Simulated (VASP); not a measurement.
# WSe2 in VASP: single point with LDA

Aim: the single point of WSe2 with LDA.

Everything below comes from runs of VASP 6.6.1. Logs are shortened: lines on timing, memory, paths and dates and some standing lists are left out, and cuts for length are marked.

## Step 1: The cell of the first run

The cell holds a sheet with vacuum, 3 atoms: a = 3.247 Å, b = 3.247 Å, c = 30.520 Å, α = 90.00°, β = 90.00°, γ = 120.00°.

## Step 2: Single point, LDA

Contents of INCAR:

```
SYSTEM = WSe2
ALGO = Normal ; DIPOL = 0.5 0.5 0.284
EDIFF = 1E-6 ; ENCUT = 400
GGA = CA ; GGA_COMPAT = .FALSE.
IDIPOL = 3 ; ISIF = 2
ISMEAR = 0 ; LASPH = .TRUE.
LCHARG = .TRUE. ; LDIPOL = .TRUE.
LELF = .TRUE. ; LREAL = .FALSE.
LVACPOTAV = .TRUE. ; LVHAR = .TRUE.
LWAVE = .FALSE. ; NBANDS = 20
NELM = 120 ; NELMDL = -8
PREC = Accurate ; SIGMA = 0.03
```

Contents of KPOINTS:

```
k-points
0
G
  12 12 1
  0 0 0
```

Contents of POSCAR:

```
WSe2
1.0
    3.2472423933      0.0000000000      0.0000000000
   -1.6236211966      2.8121944048      0.0000000000
    0.0000000000      0.0000000000     30.5199999966
Se W
2 1
Direct
    0.6666666667      0.3333333333      0.2298528277
    0.6666666667      0.3333333333      0.3389545118
    0.3333333333      0.6666666667      0.2844036698
```

Potentials or basis: VASP PAW LDA potentials, release 64 (Se, W_sv).

Launch:

```console
cat potpaw_LDA.64/Se/POTCAR potpaw_LDA.64/W_sv/POTCAR > POTCAR
mpirun -np 1 vasp_std > vasp.out
```

OUTCAR:

```text
SYSTEM = WSe2
   EDIFF = 1E-6
   ENCUT = 400
   GGA = CA
   ISIF = 2
   ISMEAR = 0
   LASPH = .TRUE.
   LREAL = .FALSE.
   NELM = 120
   NELMDL = -8
   PREC = Accurate

 ion  position               nearest neighbor table
   1  0.667  0.333  0.230-   3 2.51   3 2.51   3 2.51
   2  0.667  0.333  0.339-   3 2.51   3 2.51   3 2.51
   3  0.333  0.667  0.284-   2 2.51   2 2.51   2 2.51   1 2.51   1 2.51   1 2.51

  LATTYP: Found a hexagonal cell.
 ALAT       =     3.2472423933
 C/A-ratio  =     9.3987440111

  Lattice vectors:

 A1 = (   3.2472423933,   0.0000000000,   0.0000000000)
 A2 = (  -1.6236211966,   2.8121944048,   0.0000000000)
 A3 = (   0.0000000000,   0.0000000000,  30.5199999966)

Analysis of symmetry for initial positions (statically):
=====================================================================
 Subroutine PRICEL returns:
 Original cell was already a primitive cell.

 Routine SETGRP: Setting up the symmetry group for a
 hexagonal supercell.

 Subroutine GETGRP returns: Found 12 space group operations
 (whereof  6 operations were pure point group operations)
 out of a pool of 24 trial point group operations.

The static configuration has the point symmetry C_3v.
 The point group associated with its full space group is D_3h.

Analysis of symmetry for dynamics (positions and initial velocities):
=====================================================================
 Subroutine PRICEL returns:
 Original cell was already a primitive cell.

 Routine SETGRP: Setting up the symmetry group for a
 hexagonal supercell.

 Subroutine GETGRP returns: Found 12 space group operations
 (whereof  6 operations were pure point group operations)
 out of a pool of 24 trial point group operations.

The dynamic configuration has the point symmetry C_3v.
 The point group associated with its full space group is D_3h.

 Subroutine INISYM returns: Found 12 space group operations
 (whereof  6 operations are pure point group operations),
 and found     1 'primitive' translations

----------------------------------------------------------------------------------------

                                     Primitive cell

  volume of cell :     278.7049

  direct lattice vectors                    reciprocal lattice vectors
     3.247242393  0.000000000  0.000000000     0.307953605  0.177797097  0.000000000
    -1.623621197  2.812194405  0.000000000     0.000000000  0.355594193  0.000000000
     0.000000000  0.000000000 30.519999997     0.000000000  0.000000000  0.032765400

  length of vectors
     3.247242393  3.247242393 30.519999997     0.355594193  0.355594193  0.032765400

  position of ions in fractional coordinates (direct lattice)
     0.666666667  0.333333333  0.229852828
     0.666666667  0.333333333  0.338954512
     0.333333333  0.666666667  0.284403670

  ion indices of the primitive-cell ions
   primitive index   ion index
                 1           1
                 2           2
                 3           3

----------------------------------------------------------------------------------------

 KPOINTS: k-points

Automatic generation of k-mesh.
 Grid dimensions read from file:
 generate k-points for:   12   12    1

 Generating k-lattice:

  Cartesian coordinates                     Fractional coordinates (reciprocal lattice)
     0.025662800  0.014816425  0.000000000     0.083333333 -0.000000000  0.000000000
     0.000000000  0.029632849  0.000000000     0.000000000  0.083333333  0.000000000
     0.000000000  0.000000000  0.032765400     0.000000000  0.000000000  1.000000000

  Length of vectors
     0.029632849  0.029632849  0.032765400

  Shift w.r.t. Gamma in fractional coordinates (k-lattice)
     0.000000000  0.000000000  0.000000000

 Subroutine IBZKPT returns following result:
 ===========================================

 Found     19 irreducible k-points:

 Following reciprocal coordinates:
            Coordinates               Weight
  0.000000  0.000000  0.000000      1.000000
  0.083333  0.000000  0.000000      6.000000
  0.166667  0.000000  0.000000      6.000000
  0.250000  0.000000  0.000000      6.000000
  0.333333  0.000000  0.000000      6.000000
  0.416667  0.000000  0.000000      6.000000
[... 11 lines left out ...]
  0.333333  0.250000  0.000000     12.000000
  0.333333  0.333333  0.000000      2.000000
   k-points           NKPTS =     19   k-points in BZ     NKDIM =     19   number of bands    NBANDS=     20
   number of dos      NEDOS =    301   number of ions     NIONS =      3
   total plane-waves  NPLWV = 115200
   dimension x,y,z NGX =    24 NGY =   24 NGZ =  200
   dimension x,y,z NGXF=    48 NGYF=   48 NGZF=  400
   ions per type =               2   1
   NGX,Y,Z   is equivalent  to a cutoff of  12.29, 12.29, 10.89 a.u.
   NGXF,Y,Z  is equivalent  to a cutoff of  24.57, 24.57, 21.79 a.u.
 SYSTEM =  WSe2
   PREC   = accura    normal or accurate (medium, high low for compatibility)
   ISTART =      0    job   : 0-new  1-cont  2-samecut
   ICHARG =      2    charge: 1-file 2-atom 10-const
   ISPIN  =      1    spin polarized calculation?
   LNONCOLLINEAR =      F non collinear calculations
   LSORBIT =      F    spin-orbit coupling
   LASPH  =      T    aspherical Exc in radial PAW
   ENCUT  =  400.0 eV  29.40 Ry    5.42 a.u.   5.30  5.30 49.77*2*pi/ulx,y,z
   NELM   =    120;   NELMIN=  2; NELMDL= -8     # of ELM steps
   EDIFF  = 0.1E-05   stopping-criterion for ELM
   LREAL  =      F    real-space projection
   EDIFFG = 0.1E-04   stopping-criterion for IOM
   NSW    =      0    number of steps for IOM
   IBRION =     -1    ionic relax: 0-MD 1-quasi-New 2-CG
   NFREE  =      0    steps in history (QN), initial steepest desc. (CG)
   ISIF   =      2    stress and relaxation
   ISYM   =      2    0-nonsym 1-usesym 2-fastsym
   POTIM  = 0.5000    time-step for ionic-motion
   TEBEG  =    0.0;   TEEND  =   0.0 temperature during run
   PSTRESS=    0.0 pullay stress
   NELECT =      26.0000    total number of electrons
   NUPDOWN=      -1.0000    fix difference up-down
   EMIN   =  10.00;   EMAX   =-10.00  energy-range for DOS
   EFERMI =   0.00;   METHOD = LEGACY
   ISMEAR =     0;   SIGMA  =   0.03  broadening in eV -4-tet -1-fermi 0-gaus
   EFERMI_NEDOS =   21; number of points for ismear=-14 and -15
   IALGO  =     38    algorithm
   IMIX   =      4    mixing-type and parameters
     AMIX     =   0.40;   BMIX     =  1.00
     AMIX_MAG =   1.60;   BMIX_MAG =  1.00
  volume/ion in A,a.u.               =      92.90       626.93
  Fermi-wavevector in a.u.,A,eV,Ry     =   0.742479  1.403083  7.500561  0.551276
  Thomas-Fermi vector in A             =   1.837368
   LORBIT       =      0    0 simple, 1 ext, 2 COOP (PROOUT), +10 PAW based schemes
   GGA     = CA    functional components
   LHFCALC =     F    Hartree Fock is set to
   AEXX    =    0.0000 exact exchange contribution
   IVDW    =     0    specifies the selected vdW correction
   LEPSILON=     F    determine dielectric tensor
   LRPA    =     F    only Hartree local field effects (RPA)
 non-spin polarized calculation
 Gauss-broadening in eV      SIGMA  =   0.03
  energy-cutoff  :      400.00
  volume of cell :      278.70
 maximum number of plane-waves:      5096
 NGX is ok and might be reduce to    24

 dipolmoment           0.000000      0.000000     -0.000002 electrons x Angstroem

 number of electron      26.0000000 magnetization

 dipolmoment           0.000000      0.000000      0.000006 electrons x Angstroem

 Free energy of the ion-electron system (eV)
  ---------------------------------------------------
  ext. energy  EPLUGINS =         0.00000000
  ---------------------------------------------------
  free energy    TOTEN  =       -24.12361457 eV

  energy without entropy =      -24.12361457  energy(sigma->0) =      -24.12361457

 E-fermi :  -2.6936     XC(G=0):  -2.7301

 val. band max:       -2.9152276360   @ k =   0.3333   0.3333   0.0000
 cond. band min:      -1.2179649316   @ k =   0.1667   0.1667   0.0000
 fundamental gap:      1.6972627044
 Fermi energy:        -2.6936351852

 k-point     1 :       0.0000    0.0000    0.0000
  band No.  band energies     occupation
      1     -76.3926      2.00000
      2     -40.9432      2.00000
      3     -40.7645      2.00000
      4     -40.7645      2.00000
      5     -17.8888      2.00000
      6     -16.5537      2.00000
[... 12 lines left out ...]
     19       2.0582      0.00000
     20       2.4573      0.00000

 k-point     2 :       0.0833    0.0000    0.0000
  band No.  band energies     occupation
      1     -76.3917      2.00000
      2     -40.9396      2.00000
      3     -40.7834      2.00000
      4     -40.7689      2.00000
      5     -17.7773      2.00000
      6     -16.4990      2.00000
[... 12 lines left out ...]
     19       2.2014      0.00000
     20       2.6217      0.00000

 k-point     3 :       0.1667    0.0000    0.0000
  band No.  band energies     occupation
      1     -76.3893      2.00000
      2     -40.9296      2.00000
      3     -40.8347      2.00000
      4     -40.7809      2.00000
      5     -17.4574      2.00000
      6     -16.3424      2.00000
[... 12 lines left out ...]
     19       2.6028      0.00000
     20       3.0311      0.00000

 k-point     4 :       0.2500    0.0000    0.0000
  band No.  band energies     occupation
      1     -76.3861      2.00000
      2     -40.9159      2.00000
      3     -40.9040      2.00000
      4     -40.7972      2.00000
      5     -16.9750      2.00000
      6     -16.1087      2.00000
[... 314 lines left out ...]
 k-point    18 :       0.3333    0.2500    0.0000
  band No.  band energies     occupation
      1     -76.3783      2.00000
      2     -40.9927      2.00000
      3     -40.9094      2.00000
      4     -40.8834      2.00000
      5     -15.5077      2.00000
      6     -15.4041      2.00000
[... 12 lines left out ...]
     19       4.3698      0.00000
     20       5.5573      0.00000

 k-point    19 :       0.3333    0.3333    0.0000
  band No.  band energies     occupation
      1     -76.3779      2.00000
      2     -40.9713      2.00000
      3     -40.9424      2.00000
      4     -40.8815      2.00000
      5     -15.4101      2.00000
      6     -15.3528      2.00000
[... 12 lines left out ...]
     19       3.7271      0.00000
     20       5.7766      0.00000

------------------------ aborting loop because EDIFF is reached ----------------------------------------

  FORCE on cell =-STRESS in cart. coord.  units (eV):
  Direction    XX          YY          ZZ          XY          YZ          ZX
  --------------------------------------------------------------------------------------
  -------------------------------------------------------------------------------------
  Total        0.2470035      0.2470035      0.3236495      0.0000000     -0.0000000     -0.0000000
  in kB        1.4199370      1.4199370      1.8605481      0.0000000     -0.0000000     -0.0000000
  external PRESSURE =       1.5668074 kB  Pullay stress =       0.0000000 kB

 VOLUME and BASIS-vectors are now :
 -----------------------------------------------------------------------------
  energy-cutoff  :      400.00
  volume of cell :      278.70
      direct lattice vectors                 reciprocal lattice vectors
     3.247242393  0.000000000  0.000000000     0.307953605  0.177797097  0.000000000
    -1.623621197  2.812194405  0.000000000     0.000000000  0.355594193  0.000000000
     0.000000000  0.000000000 30.519999997     0.000000000  0.000000000  0.032765400

 POSITION                                       TOTAL-FORCE (eV/Angst)
 -----------------------------------------------------------------------------------
      1.62362      0.93740      7.01511        -0.000000      0.000000     -0.104798
      1.62362      0.93740     10.34489        -0.000000     -0.000000      0.104798
     -0.00000      1.87480      8.68000         0.000000     -0.000000      0.000000
 -----------------------------------------------------------------------------------
    total drift:                               -0.000000      0.000000      0.000252

  FREE ENERGIE OF THE ION-ELECTRON SYSTEM (eV)
  ---------------------------------------------------
  free  energy   TOTEN  =       -24.1236145661 eV

  energy  without entropy=      -24.1236145661  energy(sigma->0) =      -24.12361457

 vacuum level on the upper side and lower side of the slab         2.463         2.463
```

Run time: 2.1 min. Hardware: 1 thread of Intel Xeon (Emerald Rapids), shared host; peak memory 0.29 GiB.

What came out:

| Quantity | Value |
| --- | --- |
| Free energy | -24.1236 eV |
| Largest force | 0.105 eV/Å |
| Band gap on the k mesh | 1.70 eV (least direct gap 1.75 eV) |

Forces on the atoms (eV/Å):
```
Se   0.000  0.000 -0.105
Se   0.000  0.000  0.105
W    0.000  0.000  0.000
```

Caveat: spin-orbit coupling is left out, which moves the levels of the heavy elements.
